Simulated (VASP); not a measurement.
Wanted: the native input for a VASP 6.6.1 run.

```
Task                   : single point
Functional             : r2SCAN
Potentials or basis    : VASP PAW PBE potentials, release 64 (B, As_d, In_d)
Cutoff                 : 620 eV
k mesh                 : 6 × 6 × 4
Occupations            : fermi-dirac, width 0.02 eV
Spin                   : no spin polarisation
Dipole correction      : no
Further INCAR settings : ALGO = Normal; EDIFF = 1e-06; NBANDS = 31
```

Crystal: InBAs2.

```
CELL_PARAMETERS angstrom
3.68116 0.00000 0.00000
0.00000 3.68116 0.00000
0.00000 0.00000 5.64216
ATOMIC_POSITIONS crystal
B 0.00000 0.00000 0.00000
As 0.00000 0.50000 0.19438
As 0.50000 0.00000 0.80562
In 0.50000 0.50000 0.50000
```

One way to write it, as run:

POSCAR

```
InBAs2
1.0
    3.6811597944      0.0000000000      0.0000000000
    0.0000000000      3.6811597944      0.0000000000
    0.0000000000      0.0000000000      5.6421580109
B As In
1 2 1
Direct
    0.0000000000      0.0000000000      0.0000000000
    0.0000000000      0.5000000000      0.1943776312
    0.5000000000      0.0000000000      0.8056223688
    0.5000000000      0.5000000000      0.5000000000
```

INCAR.step1

```
ALGO = Normal
EDIFF = 1E-5
ENCUT = 620
GGA = PE
GGA_COMPAT = F
ISMEAR = -1
LASPH = T
LCHARG = F
LREAL = F
LWAVE = T
NBANDS = 31
NELM = 120
PREC = Accurate
SIGMA = 0.02
```

INCAR.step2

```
ALGO = Normal
EDIFF = 1E-6
ENCUT = 620
GGA_COMPAT = F
ISIF = 2
ISMEAR = -1
ISTART = 1
LASPH = T
LCHARG = F
LMIXTAU = T
LREAL = F
LWAVE = F
METAGGA = R2SCAN
NBANDS = 31
NELM = 120
PREC = Accurate
SIGMA = 0.02
```

KPOINTS

```
k-points
0
Gamma
  6 6 4
```

Potentials or basis: VASP PAW PBE potentials, release 64 (B, As_d, In_d).

Run with:

```sh
$ cat potpaw_PBE.64/B/POTCAR potpaw_PBE.64/As_d/POTCAR potpaw_PBE.64/In_d/POTCAR > POTCAR
$ cp INCAR.step1 INCAR
$ mpirun -np 1 vasp_std > vasp.out
$ cp INCAR.step2 INCAR
$ mpirun -np 1 vasp_std > vasp.out
```

Results of the run:

```yaml
Pressure: 6.1 GPa
Largest_force: 0.143 eV/Å
Band_gap_on_the_k_mesh: 0.22 eV (least direct gap 0.28 eV)
```

Caveat: the cell stands under pressure; semilocal functionals underestimate gaps, and a narrow one can read as zero; the PAW data sets were made with another functional, which shifts forces and pressure a little; spin-orbit coupling is left out, which moves the levels of the heavy elements.

Wall time 2.9 min on 1 thread of Intel(R) Xeon(R) Platinum 8488C (Sapphire Rapids) (shared host), peak memory 0.27 GiB.
